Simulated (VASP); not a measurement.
Crystal: YN.

```
CELL_PARAMETERS angstrom
0.00000 2.43850 2.43850
2.43850 0.00000 2.43850
2.43850 2.43850 0.00000
ATOMIC_POSITIONS crystal
Y 0.00000 0.00000 0.00000
N 0.50000 0.50000 0.50000
```

Program: VASP 6.6.1. Alike in all runs: task single point; potentials or basis VASP PAW PBE potentials, release 64 (Y_sv, N); no spin polarisation; cell as given; cutoff (eV) 600.

**Question.** Order these runs on this cell by their pressure, lowest first.
A. level BLYP; k mesh 5 × 5 × 5; smearing fermi-dirac 0.05 eV
B. level PBE; k mesh 9 × 9 × 9; smearing gaussian 0.013 eV
C. level PBEsol; k mesh 6 × 6 × 6; smearing fermi-dirac 0.05 eV

**Answer.** C (-2.2 GPa), B (2.7 GPa), A (8.2 GPa).

Caveats: some runs use coarse meshes; the PAW data sets were made with another functional, which shifts forces and pressure a little (some runs).

Cost: 3 timed runs behind this (inputs of 2 atoms) took 11 to 43 s of wall time each, on one MPI rank of Intel Xeon 6975P-C (Granite Rapids) or Intel Xeon 8259CL. The hosts were shared with other jobs.
